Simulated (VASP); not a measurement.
Here is a VASP 6.6.1 calculation.

INCAR

```
SYSTEM = WS2
ALGO     = Normal         ! electronic algorithm
DIPOL    = 0.5 0.5 0.430
EDIFF    = 1E-6           ! SCF threshold, eV
ENCUT    = 400            ! plane-wave cutoff, eV
GGA      = PS             ! functional
GGA_COMPAT= .False.      
IDIPOL   = 3            
ISIF     = 2              ! what is computed and relaxed
ISMEAR   = 0              ! smearing method
LASPH    = .True.         ! aspherical terms in the spheres
LCHARG   = .False.        ! write CHGCAR
LDIPOL   = .True.       
LMAXMIX  = 4              ! l up to which the mixer works
LORBIT   = 11             ! projections on sites
LORBMOM  = .True.       
LREAL    = .False.        ! projectors in reciprocal space
LSORBIT  = .True.         ! spin-orbit coupling
LWAVE    = .False.        ! write WAVECAR
MAGMOM   = 0 0 0 0 0 0 0 0 0 ! initial moments
NBANDS   = 39             ! bands
NELM     = 200            ! most SCF steps
NELMDL   = -8           
PREC     = Accurate       ! precision mode
SIGMA    = 0.04           ! smearing width, eV
```

KPOINTS

```
k-points
0
Gamma
  12 12 1
  0 0 0
```

Contents of POSCAR:

```
WS2
1.0
    3.1512732020      0.0000000000      0.0000000000
   -1.5756366010      2.7290826472      0.0000000000
    0.0000000000      0.0000000000     21.3400000000
S W
2 1
Direct
    0.6666666667      0.3333333333      0.3567153044
    0.6666666667      0.3333333333      0.5030965578
    0.3333333333      0.6666666667      0.4299499743
```

Potentials or basis: VASP PAW PBE potentials, release 64 (S, W_sv).

Run with:

```bash
$ cat potpaw_PBE.64/S/POTCAR potpaw_PBE.64/W_sv/POTCAR > POTCAR
$ mpirun -np 1 vasp_ncl > vasp.out
```

**Question.** Estimate the largest force.

**Answer.** 0.121 eV/Å.

**Question.** Predict the net moment.

**Answer.** 0.00 μB per cell.

Moments on the atoms (μB; x, y, z):
```
S   0.00 0.00 0.00
S   0.00 0.00 0.00
W   0.00 0.00 0.00
```

Caveat: the PAW data sets were made with another functional, which shifts forces and pressure a little.

Run time: the PBEsol single point with spin-orbit coupling behind this (3 atoms in its input) took 11 min on one MPI rank of virtual AMD Turin. The host was shared with other jobs, which can slow a run.
